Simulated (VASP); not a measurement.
# Al26SiN27 (a cell with a defect) in VASP: electric field gradients with PBE

Aim: the electric field gradients of Al26SiN27 (a cell with a defect) with PBE.

All numbers are computed with VASP 6.6.1; they aren't measurements. Logs are shortened: lines on timing, memory, paths and dates and some standing lists are left out, and cuts for length are marked.

### Step 1. The cell of the first run

The cell holds a defect, 54 atoms: a = 8.354 Å, b = 8.354 Å, c = 8.354 Å, α = 60.00°, β = 60.00°, γ = 60.00°.

### Step 2. Electric field gradients, PBE

INCAR reads:

```
SYSTEM = Al26SiN27
PREC = Accurate ; ENCUT = 520
EDIFF = 1E-8 ; ISMEAR = -1
SIGMA = 0.01 ; LREAL = .False.
LASPH = .True. ; NELM = 120
ALGO = Normal ; ISIF = 2
LWAVE = .False. ; LCHARG = .False.
GGA = PE ; LEFG = .True.
NELECT = 216.0 ; NBANDS = 142
GGA_COMPAT = .False.
```

KPOINTS reads:

```
Automatic mesh
0
Gamma
  3 3 3
  0 0 0
```

POSCAR reads:

```
Al26SiN27
1.0
    0.0000000000      5.9070000000      5.9070000000
    5.9070000000      0.0000000000      5.9070000000
    5.9070000000      5.9070000000      0.0000000000
Si Al N
1 26 27
Direct
    0.0000000000      0.0000000000      0.0000000000
    0.0000000000      0.0000000000      0.3333333333
    0.0000000000      0.0000000000      0.6666666667
    0.0000000000      0.3333333333      0.0000000000
    0.0000000000      0.3333333333      0.3333333333
    0.0000000000      0.3333333333      0.6666666667
    0.0000000000      0.6666666667      0.0000000000
    0.0000000000      0.6666666667      0.3333333333
    0.0000000000      0.6666666667      0.6666666667
    0.3333333333      0.0000000000      0.0000000000
    0.3333333333      0.0000000000      0.3333333333
    0.3333333333      0.0000000000      0.6666666667
    0.3333333333      0.3333333333      0.0000000000
    0.3333333333      0.3333333333      0.3333333333
    0.3333333333      0.3333333333      0.6666666667
    0.3333333333      0.6666666667      0.0000000000
    0.3333333333      0.6666666667      0.3333333333
    0.3333333333      0.6666666667      0.6666666667
    0.6666666667      0.0000000000      0.0000000000
    0.6666666667      0.0000000000      0.3333333333
    0.6666666667      0.0000000000      0.6666666667
    0.6666666667      0.3333333333      0.0000000000
    0.6666666667      0.3333333333      0.3333333333
    0.6666666667      0.3333333333      0.6666666667
    0.6666666667      0.6666666667      0.0000000000
    0.6666666667      0.6666666667      0.3333333333
    0.6666666667      0.6666666667      0.6666666667
    0.1666666667      0.1666666667      0.1666666667
    0.1666666667      0.1666666667      0.5000000000
    0.1666666667      0.1666666667      0.8333333333
    0.1666666667      0.5000000000      0.1666666667
    0.1666666667      0.5000000000      0.5000000000
    0.1666666667      0.5000000000      0.8333333333
    0.1666666667      0.8333333333      0.1666666667
    0.1666666667      0.8333333333      0.5000000000
    0.1666666667      0.8333333333      0.8333333333
    0.5000000000      0.1666666667      0.1666666667
    0.5000000000      0.1666666667      0.5000000000
    0.5000000000      0.1666666667      0.8333333333
    0.5000000000      0.5000000000      0.1666666667
    0.5000000000      0.5000000000      0.5000000000
    0.5000000000      0.5000000000      0.8333333333
    0.5000000000      0.8333333333      0.1666666667
    0.5000000000      0.8333333333      0.5000000000
    0.5000000000      0.8333333333      0.8333333333
    0.8333333333      0.1666666667      0.1666666667
    0.8333333333      0.1666666667      0.5000000000
    0.8333333333      0.1666666667      0.8333333333
    0.8333333333      0.5000000000      0.1666666667
    0.8333333333      0.5000000000      0.5000000000
    0.8333333333      0.5000000000      0.8333333333
    0.8333333333      0.8333333333      0.1666666667
    0.8333333333      0.8333333333      0.5000000000
    0.8333333333      0.8333333333      0.8333333333
```

Potentials or basis: VASP PAW PBE potentials, release 64 (Si, Al, N).

Launch:

```console
$ cat potpaw_PBE.64/Si/POTCAR potpaw_PBE.64/Al/POTCAR potpaw_PBE.64/N/POTCAR > POTCAR
$ mpirun -np 1 vasp_std > vasp.out
```

OUTCAR:

```text
SYSTEM = Al26SiN27
   PREC = Accurate
   ENCUT = 520
   EDIFF = 1E-8
   ISMEAR = -1
   LREAL = .False.
   LASPH = .True.
   NELM = 120
   ISIF = 2
   GGA = PE
   NELECT = 216.0

 ion  position               nearest neighbor table
   1  0.000  0.000  0.000-  30 1.97  34 1.97  36 1.97  46 1.97  48 1.97  52 1.97  10 2.78  12 2.78
                            16 2.78  19 2.78  20 2.78  22 2.78   2 2.78   3 2.78   4 2.78   6 2.78
   2  0.000  0.000  0.333-  34 1.97  46 1.97  35 1.97  28 1.97  47 1.97  53 1.97  17 2.78  20 2.78
                            23 2.78   1 2.78   4 2.78   5 2.78   8 2.78  10 2.78  11 2.78  21 2.78
   3  0.000  0.000  0.667-  36 1.97  48 1.97  29 1.97  47 1.97  35 1.97  54 1.97  19 2.78  21 2.78
                            24 2.78   1 2.78   6 2.78   7 2.78   9 2.78  12 2.78  18 2.78  11 2.78
   4  0.000  0.333  0.000-  30 1.97  46 1.97  33 1.97  28 1.97  49 1.97  51 1.97  15 2.78  22 2.78
                            23 2.78   1 2.78   2 2.78   5 2.78   6 2.78  10 2.78  13 2.78   9 2.78
   5  0.000  0.333  0.333-  28 1.97  47 1.97  49 1.97  29 1.97  31 1.97  50 1.97   2 2.78   4 2.78
                            11 2.78  13 2.78  14 2.78  23 2.78  24 2.78  26 2.78   3 2.78   7 2.78
   6  0.000  0.333  0.667-  29 1.97  30 1.97  48 1.97  51 1.97  50 1.97  32 1.97  24 2.78   1 2.78
                             3 2.78   4 2.78  12 2.78  15 2.78  22 2.78  14 2.78  27 2.78   5 2.78
   7  0.000  0.667  0.000-  36 1.97  52 1.97  31 1.97  49 1.97  33 1.97  54 1.97  19 2.78  25 2.78
                            26 2.78   1 2.78   3 2.78   8 2.78   9 2.78  16 2.78  18 2.78  13 2.78
   8  0.000  0.667  0.333-  31 1.97  34 1.97  52 1.97  53 1.97  32 1.97  50 1.97  26 2.78   1 2.78
                             2 2.78   7 2.78  16 2.78  17 2.78  20 2.78  14 2.78  27 2.78   6 2.78
   9  0.000  0.667  0.667-  54 1.97  35 1.97  33 1.97  51 1.97  53 1.97  32 1.97   3 2.78   7 2.78
[... 62 lines left out ...]
  53  0.833  0.833  0.500-  27 1.97  20 1.97   8 1.97   2 1.97  21 1.97   9 1.97
  54  0.833  0.833  0.833-   9 1.97  21 1.97  25 1.97  19 1.97   7 1.97   3 1.97

  LATTYP: Found a face centered cubic cell.
 ALAT       =    11.8140000000

  Lattice vectors:

 A1 = (   0.0000000000,   5.9070000000,   5.9070000000)
 A2 = (   5.9070000000,   0.0000000000,   5.9070000000)
 A3 = (   5.9070000000,   5.9070000000,   0.0000000000)

Analysis of symmetry for initial positions (statically):
=====================================================================
 Subroutine PRICEL returns:
 Original cell was already a primitive cell.

 Routine SETGRP: Setting up the symmetry group for a
 face centered cubic supercell.

 Subroutine GETGRP returns: Found 48 space group operations
 (whereof 48 operations were pure point group operations)
 out of a pool of 48 trial point group operations.

The static configuration has the point symmetry O_h .

Analysis of symmetry for dynamics (positions and initial velocities):
=====================================================================
 Subroutine PRICEL returns:
 Original cell was already a primitive cell.

 Routine SETGRP: Setting up the symmetry group for a
 face centered cubic supercell.

 Subroutine GETGRP returns: Found 48 space group operations
 (whereof 48 operations were pure point group operations)
 out of a pool of 48 trial point group operations.

The dynamic configuration has the point symmetry O_h .

 Subroutine INISYM returns: Found 48 space group operations
 (whereof 48 operations are pure point group operations),
 and found     1 'primitive' translations

----------------------------------------------------------------------------------------

                                     Primitive cell

  volume of cell :     412.2218

  direct lattice vectors                    reciprocal lattice vectors
     0.000000000  5.907000000  5.907000000    -0.084645336  0.084645336  0.084645336
     5.907000000  0.000000000  5.907000000     0.084645336 -0.084645336  0.084645336
     5.907000000  5.907000000  0.000000000     0.084645336  0.084645336 -0.084645336

  length of vectors
     8.353759513  8.353759513  8.353759513     0.146610023  0.146610023  0.146610023

  position of ions in fractional coordinates (direct lattice)
     0.000000000  0.000000000  0.000000000
     0.000000000  0.000000000  0.333333333
     0.000000000  0.000000000  0.666666667
[... 179 lines left out ...]
     AMIX_MAG =   1.60;   BMIX_MAG =  1.00
  volume/ion in A,a.u.               =       7.63        51.51
  Fermi-wavevector in a.u.,A,eV,Ry     =   1.319823  2.494104 23.700443  1.741933
  Thomas-Fermi vector in A             =   2.449694
   LORBIT       =      0    0 simple, 1 ext, 2 COOP (PROOUT), +10 PAW based schemes
   GGA     = PE    functional components
   LHFCALC =     F    Hartree Fock is set to
   AEXX    =    0.0000 exact exchange contribution
   IVDW    =     0    specifies the selected vdW correction
   LEPSILON=     F    determine dielectric tensor
   LRPA    =     F    only Hartree local field effects (RPA)
 non-spin polarized calculation
  energy-cutoff  :      520.00
  volume of cell :      412.22
 maximum number of plane-waves:     11146
 NGX is ok and might be reduce to    64

 number of electron     216.0000000 magnetization

 Free energy of the ion-electron system (eV)
  ---------------------------------------------------
  ext. energy  EPLUGINS =         0.00000000
  ---------------------------------------------------
  free energy    TOTEN  =      -401.45650387 eV

  energy without entropy =     -401.45650387  energy(sigma->0) =     -401.45650387

 E-fermi :  11.3511     XC(G=0): -12.6555

 val. band max:       11.0741431910   @ k =   0.0000   0.0000   0.0000
 cond. band min:      15.0681466513   @ k =   0.0000   0.0000   0.0000
 fundamental gap:      3.9940034603
 Fermi energy:        11.3511404835

 k-point     1 :       0.0000    0.0000    0.0000
  band No.  band energies     occupation
      1      -7.3986      2.00000
      2      -5.5416      2.00000
      3      -5.2634      2.00000
      4      -5.2634      2.00000
      5      -5.2634      2.00000
      6      -4.8690      2.00000
[... 481 lines left out ...]
    119      18.5953      0.00000
    120      18.6201      0.00000
 [bands above 120 left out]

------------------------ aborting loop because EDIFF is reached ----------------------------------------

  FORCE on cell =-STRESS in cart. coord.  units (eV):
  Direction    XX          YY          ZZ          XY          YZ          ZX
  --------------------------------------------------------------------------------------
  -------------------------------------------------------------------------------------
  Total       59.8243954     59.8243954     59.8243954      0.0000000      0.0000000      0.0000000
  in kB      232.5187570    232.5187570    232.5187570      0.0000000      0.0000000      0.0000000
  external PRESSURE =     232.5187570 kB  Pullay stress =       0.0000000 kB

 VOLUME and BASIS-vectors are now :
 -----------------------------------------------------------------------------
  energy-cutoff  :      520.00
  volume of cell :      412.22
      direct lattice vectors                 reciprocal lattice vectors
     0.000000000  5.907000000  5.907000000    -0.084645336  0.084645336  0.084645336
     5.907000000  0.000000000  5.907000000     0.084645336 -0.084645336  0.084645336
     5.907000000  5.907000000  0.000000000     0.084645336  0.084645336 -0.084645336

 POSITION                                       TOTAL-FORCE (eV/Angst)
 -----------------------------------------------------------------------------------
      0.00000      0.00000      0.00000         0.000000     -0.000000      0.000000
      1.96900      1.96900      0.00000         0.558244      0.558244      0.000000
      3.93800      3.93800      0.00000        -0.558244     -0.558244      0.000000
      1.96900      0.00000      1.96900         0.558244     -0.000000      0.558244
      3.93800      1.96900      1.96900         0.032127     -0.032127     -0.032127
      5.90700      3.93800      1.96900         0.000000     -0.558244      0.558244
[... 46 lines left out ...]
      7.87600      7.87600      9.84500        -0.185870     -0.185870      0.185870
      9.84500      9.84500      9.84500         0.185870      0.185870      0.185870
 -----------------------------------------------------------------------------------
    total drift:                               -0.000000     -0.000000      0.000000

  FREE ENERGIE OF THE ION-ELECTRON SYSTEM (eV)
  ---------------------------------------------------
  free  energy   TOTEN  =      -401.4565038695 eV

  energy  without entropy=     -401.4565038695  energy(sigma->0) =     -401.45650387

 Electric field gradients (V/A^2)
---------------------------------------------------------------------
 ion       V_xx      V_yy      V_zz      V_xy      V_xz      V_yz
---------------------------------------------------------------------
   1       0.000     0.000     0.000     0.000     0.000     0.000
   2       1.296     1.296    -2.592     0.347    -0.000    -0.000
   3       1.296     1.296    -2.592     0.347    -0.000    -0.000
   4       1.296    -2.592     1.296    -0.000     0.347    -0.000
   5      -0.000     0.000     0.000    -0.036    -0.036     0.036
   6      -2.592     1.296     1.296     0.000     0.000    -0.347
[... 46 lines left out ...]
  53       0.000     0.000    -0.000     1.338    -1.337    -1.337
  54       0.000    -0.000    -0.000     1.338     1.338     1.338
---------------------------------------------------------------------

 Electric field gradients after diagonalization (V/A^2)
 (convention: |V_zz| > |V_xx| > |V_yy|)
----------------------------------------------------------------------
 ion       V_xx      V_yy      V_zz     asymmetry (V_yy - V_xx)/ V_zz
----------------------------------------------------------------------
   1      -0.000    -0.000     0.000       0.000
   2       1.643     0.949    -2.592       0.268
   3       1.643     0.949    -2.592       0.268
   4       1.643     0.949    -2.592       0.268
   5      -0.036    -0.036     0.071       0.000
   6       1.643     0.949    -2.592       0.268
[... 46 lines left out ...]
  53      -1.338    -1.337     2.675       0.000
  54      -1.338    -1.338     2.676       0.000
----------------------------------------------------------------------

           NMR quadrupolar parameters

 Cq : quadrupolar parameter    Cq=e*Q*V_zz/h
 eta: asymmetry parameters     (V_yy - V_xx)/ V_zz
 Q  : nuclear electric quadrupole moment in mb (millibarn)
----------------------------------------------------------------------
 ion       Cq(MHz)       eta       Q (mb)
----------------------------------------------------------------------
   1       0.000       0.000       1.000
   2      -0.006       0.268       1.000
   3      -0.006       0.268       1.000
   4      -0.006       0.268       1.000
   5       0.000       0.000       1.000
   6      -0.006       0.268       1.000
[... 46 lines left out ...]
  53       0.006       0.000       1.000
  54       0.006       0.000       1.000
----------------------------------------------------------------------
```

Wall time 16 min (1 thread of Oxide Virtual Turin-like, shared host); peak memory 0.64 GiB.

What came out:

| Property | Result |
| --- | --- |
| Free energy | -401.4565 eV |
| Largest force | 2.035 eV/Å |
| Largest electric field gradient by atom | Si -0.0; Al -2.6, +0.1, +5.4 (each value once); N +2.7, +25.5, +4.2, -0.0 (each value once) V/Å² |

Forces in eV/Å, atoms in the order of the input:
```
Si   0.000  0.000  0.000
Al   0.558  0.558  0.000
Al  -0.558 -0.558  0.000
Al   0.558  0.000  0.558
Al   0.032 -0.032 -0.032
Al   0.000 -0.558  0.558
Al  -0.558  0.000 -0.558
Al   0.000  0.558 -0.558
Al  -0.032  0.032  0.032
Al   0.000  0.558  0.558
Al  -0.032  0.032 -0.032
Al  -0.558  0.000  0.558
Al  -0.032 -0.032  0.032
Al   0.032  0.032  0.032
Al   0.000  0.000  0.750
Al  -0.558  0.558  0.000
Al   0.000  0.750  0.000
Al  -0.750  0.000  0.000
Al   0.000 -0.558 -0.558
Al   0.558  0.000 -0.558
Al   0.032 -0.032  0.032
Al   0.558 -0.558  0.000
Al   0.750  0.000  0.000
Al   0.000 -0.750  0.000
Al   0.032  0.032 -0.032
Al   0.000  0.000 -0.750
Al  -0.032 -0.032 -0.032
N   -0.186 -0.186 -0.186
N    0.186  0.186 -0.186
N    0.000  0.000 -2.035
N    0.186 -0.186  0.186
N    0.000 -0.008 -0.008
N    0.008  0.000 -0.008
N    0.000 -2.035  0.000
N    0.008 -0.008  0.000
N    2.035  0.000  0.000
N   -0.186  0.186  0.186
N   -0.008  0.000 -0.008
N    0.000  0.008 -0.008
N   -0.008 -0.008  0.000
N    0.000  0.000  0.000
N    0.008  0.008  0.000
N    0.000 -0.008  0.008
N    0.008  0.000  0.008
N    0.186 -0.186 -0.186
N   -2.035  0.000  0.000
N   -0.008  0.008  0.000
N    0.000  2.035  0.000
N   -0.008  0.000  0.008
N    0.000  0.008  0.008
N   -0.186  0.186 -0.186
N    0.000  0.000  2.035
N   -0.186 -0.186  0.186
N    0.186  0.186  0.186
```

Electric field gradients, principal values (V/Å²):
| atom | least | middle | greatest (by size) |
| --- | --- | --- | --- |
| 1 Si | 0.000 | 0.000 | 0.000 |
| 2 Al | 0.949 | 1.643 | -2.592 |
| 3 Al | 0.949 | 1.643 | -2.592 |
| 4 Al | 0.949 | 1.643 | -2.592 |
| 5 Al | -0.036 | -0.036 | 0.071 |
| 6 Al | 0.949 | 1.643 | -2.592 |
| 7 Al | 0.949 | 1.643 | -2.592 |
| 8 Al | 0.949 | 1.643 | -2.592 |
| 9 Al | -0.036 | -0.036 | 0.071 |
| 10 Al | 0.949 | 1.643 | -2.592 |
| 11 Al | -0.036 | -0.036 | 0.071 |
| 12 Al | 0.949 | 1.643 | -2.592 |
| 13 Al | -0.036 | -0.036 | 0.071 |
| 14 Al | -0.036 | -0.036 | 0.071 |
| 15 Al | -2.716 | -2.716 | 5.432 |
| 16 Al | 0.949 | 1.643 | -2.592 |
| 17 Al | -2.716 | -2.716 | 5.432 |
| 18 Al | -2.716 | -2.716 | 5.432 |
| 19 Al | 0.949 | 1.643 | -2.592 |
| 20 Al | 0.949 | 1.643 | -2.592 |
| 21 Al | -0.036 | -0.036 | 0.071 |
| 22 Al | 0.949 | 1.643 | -2.592 |
| 23 Al | -2.716 | -2.716 | 5.432 |
| 24 Al | -2.716 | -2.716 | 5.432 |
| 25 Al | -0.036 | -0.036 | 0.071 |
| 26 Al | -2.716 | -2.716 | 5.432 |
| 27 Al | -0.036 | -0.036 | 0.071 |
| 28 N | -1.338 | -1.338 | 2.676 |
| 29 N | -1.337 | -1.338 | 2.675 |
| 30 N | -12.756 | -12.756 | 25.512 |
| 31 N | -1.337 | -1.338 | 2.675 |
| 32 N | -1.981 | -2.226 | 4.207 |
| 33 N | -1.982 | -2.226 | 4.208 |
| 34 N | -12.756 | -12.756 | 25.512 |
| 35 N | -1.982 | -2.226 | 4.208 |
| 36 N | -12.756 | -12.756 | 25.512 |
| 37 N | -1.337 | -1.338 | 2.675 |
| 38 N | -1.981 | -2.226 | 4.207 |
| 39 N | -1.982 | -2.226 | 4.208 |
| 40 N | -1.981 | -2.226 | 4.207 |
| 41 N | -0.001 | -0.001 | 0.001 |
| 42 N | -1.981 | -2.226 | 4.207 |
| 43 N | -1.982 | -2.226 | 4.208 |
| 44 N | -1.981 | -2.226 | 4.207 |
| 45 N | -1.337 | -1.338 | 2.675 |
| 46 N | -12.756 | -12.756 | 25.512 |
| 47 N | -1.982 | -2.226 | 4.208 |
| 48 N | -12.756 | -12.756 | 25.512 |
| 49 N | -1.982 | -2.226 | 4.208 |
| 50 N | -1.981 | -2.226 | 4.207 |
| 51 N | -1.337 | -1.338 | 2.675 |
| 52 N | -12.756 | -12.756 | 25.512 |
| 53 N | -1.337 | -1.338 | 2.675 |
| 54 N | -1.338 | -1.338 | 2.676 |

Caveat: the cell carries a net charge on a neutralising background, which shifts energy and pressure; the cell is charged against a uniform background, so pressure and absolute levels hang on convention; without QUAD_EFG the Cq values of the log hold for a quadrupole moment of 1 mb, not for the nuclei.
